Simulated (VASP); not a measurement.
# CoPdO2 (R-3m) in VASP: a series of runs

The runs below take CoPdO2 through single point, with PBE.

Everything below comes from runs of VASP 6.6.1. Logs are shortened: lines on timing, memory, paths and dates and some standing lists are left out, and cuts for length are marked.

## 1. The cell of the first run

The structure is trigonal, space group R-3m (No. 166). Conventional cell: a = 2.863 Å, b = 2.863 Å, c = 17.873 Å, α = 90.00°, β = 90.00°, γ = 120.00°. Co (site symmetry -3m) has 6 O at 1.92 Å within 2.5 Å. Pd (site symmetry -3m) has 2 O at 2.01 Å within 2.7 Å. O (site symmetry 3m) has 3 Co at 1.92 Å and 1 Pd at 2.01 Å and 3 O at 2.55 Å within 2.6 Å.

## 2. Single point, PBE, collinear spin, ferromagnetic start

Contents of INCAR:

```
SYSTEM = CoPdO2
PREC = Accurate
ENCUT = 520
EDIFF = 1E-6
ISMEAR = 0
SIGMA = 0.1
LREAL = .False.
LASPH = .True.
NELM = 150
ALGO = Normal
ISIF = 2
LWAVE = .False.
LCHARG = .True.
ISPIN = 2
MAGMOM = 3 2 0 0
LORBIT = 11
LMAXMIX = 4
GGA = PE
LELF = .True.
LVHAR = .True.
NBANDS = 28
```

Contents of KPOINTS:

```
regular mesh
0
Gamma
  9 9 9
  0 0 0
```

Contents of POSCAR:

```
CoPdO2
1.0
    1.4316899070      0.8265865530      5.9577715760
   -1.4316899070      0.8265865530      5.9577715760
    0.0000000000     -1.6531731070      5.9577715760
Co Pd O
1 1 2
Direct
    0.5000000000      0.5000000000      0.5000000000
    0.0000000000      0.0000000000      0.0000000000
    0.8875240000      0.8875240000      0.8875240000
    0.1124760000      0.1124760000      0.1124760000
```

Potentials or basis: VASP PAW PBE potentials, release 64 (Co, Pd, O).

Started as:

```console
$ cat potpaw_PBE.64/Co/POTCAR potpaw_PBE.64/Pd/POTCAR potpaw_PBE.64/O/POTCAR > POTCAR
$ mpirun -np 1 vasp_std > vasp.out
```

OUTCAR:

```text
SYSTEM = CoPdO2
   PREC = Accurate
   ENCUT = 520
   EDIFF = 1E-6
   ISMEAR = 0
   LREAL = .False.
   LASPH = .True.
   NELM = 150
   ISIF = 2
   ISPIN = 2
   LORBIT = 11
   GGA = PE

 ion  position               nearest neighbor table
   1  0.500  0.500  0.500-   4 1.92   4 1.92   3 1.92   3 1.92   4 1.92   3 1.92
   2  0.000  0.000  0.000-   3 2.01   4 2.01
   3  0.888  0.888  0.888-   1 1.92   1 1.92   1 1.92   2 2.01
   4  0.112  0.112  0.112-   1 1.92   1 1.92   1 1.92   2 2.01

  LATTYP: Found a trigonal (rhomboedric) cell.
 ALAT       =     6.1828814861
 COS(alpha) =     0.8927626488

  Lattice vectors:

 A1 = (   1.4316899070,   0.8265865530,   5.9577715760)
 A2 = (  -1.4316899070,   0.8265865530,   5.9577715760)
 A3 = (   0.0000000000,  -1.6531731070,   5.9577715760)

Analysis of symmetry for initial positions (statically):
=====================================================================
 Subroutine PRICEL returns:
 Original cell was already a primitive cell.

 Routine SETGRP: Setting up the symmetry group for a
 trigonal (rhombohedral) supercell.

 Subroutine GETGRP returns: Found 12 space group operations
 (whereof 12 operations were pure point group operations)
 out of a pool of 12 trial point group operations.

The static configuration has the point symmetry D_3d.

Analysis of symmetry for dynamics (positions and initial velocities):
=====================================================================
 Subroutine PRICEL returns:
 Original cell was already a primitive cell.

 Routine SETGRP: Setting up the symmetry group for a
 trigonal (rhombohedral) supercell.

 Subroutine GETGRP returns: Found 12 space group operations
 (whereof 12 operations were pure point group operations)
 out of a pool of 12 trial point group operations.

The dynamic configuration has the point symmetry D_3d.

Analysis of structural, dynamic, and magnetic symmetry:
=====================================================================
 Subroutine PRICEL returns:
 Original cell was already a primitive cell.

 Routine SETGRP: Setting up the symmetry group for a
 trigonal (rhombohedral) supercell.

 Subroutine GETGRP returns: Found 12 space group operations
 (whereof 12 operations were pure point group operations)
 out of a pool of 12 trial point group operations.

The overall configuration has the point symmetry D_3d.

 Subroutine INISYM returns: Found 12 space group operations
 (whereof 12 operations are pure point group operations),
 and found     1 'primitive' translations
[... 128 lines left out ...]
   LEPSILON=     F    determine dielectric tensor
   LRPA    =     F    only Hartree local field effects (RPA)
 spin polarized calculation
 Gauss-broadening in eV      SIGMA  =   0.10
  energy-cutoff  :      520.00
  volume of cell :       42.30
 maximum number of plane-waves:      1168
 NGX is ok and might be reduce to    48

 number of electron      30.9999999 magnetization       0.0017954

 number of electron      30.9999999 magnetization      -0.0020169

 Free energy of the ion-electron system (eV)
  ---------------------------------------------------
  ext. energy  EPLUGINS =         0.00000000
  ---------------------------------------------------
  free energy    TOTEN  =       -25.61578115 eV

  energy without entropy =      -25.60989668  energy(sigma->0) =      -25.61283892

 E-fermi :   7.5929     XC(G=0): -12.3096

 val. band max:        7.5835585827   @ k =   0.4444   0.3333   0.0000
 cond. band min:       7.5955023428   @ k =  -0.4444  -0.4444   0.1111
 fundamental gap:      0.0119437600
 Fermi energy:         7.5929021851

 spin component 1

 k-point     1 :       0.0000    0.0000    0.0000
  band No.  band energies     occupation
      1     -13.2808      1.00000
      2     -11.4685      1.00000
      3      -0.8674      1.00000
      4       1.5646      1.00000
      5       1.5646      1.00000
      6       2.5249      1.00000
[... 709 lines left out ...]
     26      23.1273      0.00000
     27      24.6166      0.00000

 [... further k-points ...]

 spin component 2

 k-point     1 :       0.0000    0.0000    0.0000
  band No.  band energies     occupation
      1     -13.2808      1.00000
      2     -11.4684      1.00000
      3      -0.8677      1.00000
      4       1.5641      1.00000
      5       1.5641      1.00000
      6       2.5248      1.00000
[... 709 lines left out ...]
     26      23.1272      0.00000
     27      24.6169      0.00000

 [... further k-points ...]

 [bands above 27 left out]

------------------------ aborting loop because EDIFF is reached ----------------------------------------

  FORCE on cell =-STRESS in cart. coord.  units (eV):
  Direction    XX          YY          ZZ          XY          YZ          ZX
  --------------------------------------------------------------------------------------
  -------------------------------------------------------------------------------------
  Total       -0.2621247     -0.2621247     -0.2454034     -0.0000000      0.0000000     -0.0000000
  in kB       -9.9276412     -9.9276412     -9.2943429     -0.0000000      0.0000000     -0.0000000
  external PRESSURE =      -9.7165418 kB  Pullay stress =       0.0000000 kB

 VOLUME and BASIS-vectors are now :
 -----------------------------------------------------------------------------
  energy-cutoff  :      520.00
  volume of cell :       42.30
      direct lattice vectors                 reciprocal lattice vectors
     1.431689907  0.826586553  5.957771576     0.349237637  0.201632444  0.055949331
    -1.431689907  0.826586553  5.957771576    -0.349237637  0.201632444  0.055949331
     0.000000000 -1.653173107  5.957771576     0.000000000 -0.403264887  0.055949331

 POSITION                                       TOTAL-FORCE (eV/Angst)
 -----------------------------------------------------------------------------------
      0.00000     -0.00000      8.93666         0.000000      0.000000      0.000000
      0.00000      0.00000      0.00000         0.000000      0.000000     -0.000000
      0.00000     -0.00000     15.86300         0.000000      0.000000     -0.106443
      0.00000     -0.00000      2.01032         0.000000     -0.000000      0.106443
 -----------------------------------------------------------------------------------
    total drift:                                0.000000      0.000000     -0.000000

  FREE ENERGIE OF THE ION-ELECTRON SYSTEM (eV)
  ---------------------------------------------------
  free  energy   TOTEN  =       -25.6157811517 eV

  energy  without entropy=      -25.6098966809  energy(sigma->0) =      -25.61283892

 total charge

# of ion       s       p       d       tot
------------------------------------------
    1        0.419   0.633   7.307   8.359
    2        0.464   0.444   8.444   9.352
    3        1.560   3.428   0.000   4.988
    4        1.560   3.428   0.000   4.988
--------------------------------------------------
tot          4.004   7.933  15.751  27.688

 magnetization (x)

# of ion       s       p       d       tot
------------------------------------------
    1       -0.000  -0.000  -0.001  -0.001
    2        0.000   0.000  -0.000  -0.000
    3       -0.000   0.000   0.000   0.000
    4       -0.000   0.000   0.000   0.000
--------------------------------------------------
tot         -0.000   0.000  -0.001  -0.001
```

OSZICAR:

```text
N       E                     dE             d eps       ncg     rms          rms(c)
DAV:   1     0.243827315644E+03    0.24383E+03   -0.14890E+04  9560   0.124E+03
DAV:   2    -0.115983991970E+02   -0.25543E+03   -0.22815E+03  9944   0.310E+02
DAV:   3    -0.305368539161E+02   -0.18938E+02   -0.18275E+02 10944   0.926E+01
[... 10 lines left out ...]
DAV:  14    -0.256156204580E+02   -0.46714E-02   -0.37862E-03 11548   0.726E-01    0.579E-01
DAV:  15    -0.256162481244E+02   -0.62767E-03   -0.20832E-03 13592   0.563E-01    0.267E-01
DAV:  16    -0.256158124124E+02    0.43571E-03   -0.82735E-04 14236   0.347E-01    0.154E-01
DAV:  17    -0.256157675640E+02    0.44848E-04   -0.34787E-04 13576   0.287E-01    0.387E-02
DAV:  18    -0.256157802114E+02   -0.12647E-04   -0.40035E-05 11832   0.842E-02    0.199E-02
DAV:  19    -0.256157811517E+02   -0.94033E-06   -0.55036E-06 12372   0.323E-02
   1 F= -.25615781E+02 E0= -.25612839E+02  d E =-.588447E-02  mag=    -0.0017
```

It took 12 min on 1 thread of Intel Xeon Platinum 8375C at 2.90GHz (Ice Lake), shared host; peak memory 0.51 GiB.

Results:

```yaml
Free_energy: -25.6158 eV
Pressure: -1.0 GPa
Largest_force: 0.106 eV/Å
Net_moment: 0.00 μB per cell
Valence_electrons_inside_the_program's_atomic_spheres: Co 8.36; Pd 9.35; O 4.99
```

Forces on the atoms (eV/Å):
```
Co   0.000  0.000  0.000
Pd   0.000  0.000  0.000
O    0.000  0.000 -0.106
O    0.000  0.000  0.106
```

Levels at points of the mesh, in eV from the Fermi level:
Spin up:
```
           k point  band 13  band 14  band 15  band 16  band 17  band 18  band 19  band 20
(0.00, 0.00, 0.00)    -1.79    -1.54    -1.54    -1.07     1.92     1.92     2.72     6.29
```
Spin down:
| k point | band 13 | band 14 | band 15 | band 16 | band 17 | band 18 | band 19 | band 20 |
| --- | --- | --- | --- | --- | --- | --- | --- | --- |
| (0.00, 0.00, 0.00) | -1.79 | -1.54 | -1.54 | -1.07 | 1.92 | 1.92 | 2.72 | 6.29 |

Caveat: the moments typed at the start vanished in this run; semilocal functionals often make such compounds metallic where correlation or magnetic order opens a gap, which also shifts bond lengths. With open d or f shells a metallic result of PBE can be an artefact of self-interaction; +U or a hybrid may open a gap.

## 3. Single point, PBE

This run uses another cell than the first one, of 10.55 Å³/atom.

Contents of INCAR:

```
SYSTEM = CoPdO2
  PREC = Accurate
  ENCUT = 520
  EDIFF = 1E-7
  ISMEAR = 0
  SIGMA = 0.1
  LREAL = .False.
  LASPH = .True.
  NELM = 100
  ALGO = Normal
  ISIF = 2
  LWAVE = .False.
  LCHARG = .False.
  GGA = PE
  NBANDS = 24
```

Contents of KPOINTS:

```
Automatic mesh
0
Gamma
  18 18 18
  0 0 0
```

Contents of POSCAR:

```
CoPdO2
1.0
    1.4310831142      0.8262362210      5.9455292787
   -1.4310831142      0.8262362210      5.9455292787
    0.0000000000     -1.6524724426      5.9455292786
Co Pd O
1 1 2
Direct
    0.5000000000      0.5000000000      0.5000000000
    0.0000000000      0.0000000000      0.0000000000
    0.8871592152      0.8871592152      0.8871592152
    0.1128407848      0.1128407848      0.1128407848
```

Potentials or basis: VASP PAW PBE potentials, release 64 (Co, Pd, O).

Started as:

```console
$ cat potpaw_PBE.64/Co/POTCAR potpaw_PBE.64/Pd/POTCAR potpaw_PBE.64/O/POTCAR > POTCAR
$ mpirun -np 1 vasp_std > vasp.out
```

OUTCAR:

```text
SYSTEM = CoPdO2
   PREC = Accurate
   ENCUT = 520
   EDIFF = 1E-7
   ISMEAR = 0
   LREAL = .False.
   LASPH = .True.
   NELM = 100
   ISIF = 2
   GGA = PE

 ion  position               nearest neighbor table
   1  0.500  0.500  0.500-   4 1.91   3 1.91   4 1.91   4 1.91   3 1.91   3 1.91
   2  0.000  0.000  0.000-   3 2.01   4 2.01
   3  0.887  0.887  0.887-   1 1.91   1 1.91   1 1.91   2 2.01
   4  0.113  0.113  0.113-   1 1.91   1 1.91   1 1.91   2 2.01

  LATTYP: Found a trigonal (rhomboedric) cell.
 ALAT       =     6.1708981175
 COS(alpha) =     0.8924369872

  Lattice vectors:

 A1 = (   1.4310831142,   0.8262362210,   5.9455292787)
 A2 = (  -1.4310831142,   0.8262362210,   5.9455292787)
 A3 = (   0.0000000000,  -1.6524724426,   5.9455292786)

Analysis of symmetry for initial positions (statically):
=====================================================================
 Subroutine PRICEL returns:
 Original cell was already a primitive cell.

 Routine SETGRP: Setting up the symmetry group for a
 trigonal (rhombohedral) supercell.

[... 165 lines left out ...]
  ext. energy  EPLUGINS =         0.00000000
  ---------------------------------------------------
  free energy    TOTEN  =       -25.60314336 eV

  energy without entropy =      -25.59870758  energy(sigma->0) =      -25.60092547

 E-fermi :   7.4783     XC(G=0): -12.3251

 val. band max:        7.4760655992   @ k =   0.5000   0.1111   0.1111
 cond. band min:       7.4810060291   @ k =  -0.3333  -0.3333   0.2778
 fundamental gap:      0.0049404300
 Fermi energy:         7.4782659692

 k-point     1 :       0.0000    0.0000    0.0000
  band No.  band energies     occupation
      1     -13.3085      2.00000
      2     -11.4503      2.00000
      3      -0.8539      2.00000
      4       1.5133      2.00000
      5       1.5133      2.00000
      6       2.5956      2.00000
[... 637 lines left out ...]
     23      21.6554      0.00000
     24      22.1006      0.00000

 [... further k-points ...]
[... 5 lines left out ...]
  --------------------------------------------------------------------------------------
  -------------------------------------------------------------------------------------
  Total       -0.0022536     -0.0022536     -0.0399505      0.0000000      0.0000000      0.0000000
  in kB       -0.0856019     -0.0856019     -1.5174775      0.0000000      0.0000000      0.0000000
  external PRESSURE =      -0.5628938 kB  Pullay stress =       0.0000000 kB

 VOLUME and BASIS-vectors are now :
 -----------------------------------------------------------------------------
  energy-cutoff  :      520.00
  volume of cell :       42.18
      direct lattice vectors                 reciprocal lattice vectors
     1.431083114  0.826236221  5.945529279     0.349385717  0.201717938  0.056064535
    -1.431083114  0.826236221  5.945529279    -0.349385717  0.201717938  0.056064535
     0.000000000 -1.652472443  5.945529279     0.000000000 -0.403435876  0.056064535

 POSITION                                       TOTAL-FORCE (eV/Angst)
 -----------------------------------------------------------------------------------
      0.00000     -0.00000      8.91829         0.000000      0.000000      0.000000
      0.00000      0.00000      0.00000         0.000000      0.000000     -0.000000
      0.00000     -0.00000     15.82389         0.000000     -0.000000      0.052072
      0.00000     -0.00000      2.01269         0.000000      0.000000     -0.052072
 -----------------------------------------------------------------------------------
    total drift:                                0.000000      0.000000     -0.000000

  FREE ENERGIE OF THE ION-ELECTRON SYSTEM (eV)
  ---------------------------------------------------
  free  energy   TOTEN  =       -25.6031433609 eV

  energy  without entropy=      -25.5987075768  energy(sigma->0) =      -25.60092547
```

Run time: 46 min. Hardware: 1 thread of Intel Xeon Platinum 8375C at 2.90GHz (Ice Lake), shared host; peak memory 0.8 GiB.

Results:

```yaml
Free_energy: -25.6031 eV
Pressure: -0.1 GPa
Largest_force: 0.052 eV/Å
Band_gap_on_the_k_mesh: zero (an odd number of electrons rules out a gap without spin polarisation)
```

Forces on the atoms (eV/Å):
```
Co   0.000  0.000  0.000
Pd   0.000  0.000  0.000
O    0.000  0.000  0.052
O    0.000  0.000 -0.052
```

Levels at points of the mesh, in eV from the Fermi level:
```csv
k point,band 14,band 15,band 16,band 17,band 18,band 19
"(0.00, 0.00, 0.00)",-1.40,-1.40,-0.93,2.08,2.08,2.88
"(0.50, 0.00, 0.00)",-0.74,-0.31,0.79,1.29,1.67,3.54
"(0.50, 0.50, 0.00)",-0.81,-0.31,0.15,1.96,2.03,3.57
"(0.50, 0.50, 0.50)",-0.74,-0.74,-0.48,1.79,1.79,4.07
```

Caveat: an odd number of electrons without spin polarisation forces a metal; a magnetic or distorted state may lie lower; the run has no spin polarisation; semilocal functionals often make such compounds metallic where correlation or magnetic order opens a gap, which also shifts bond lengths.
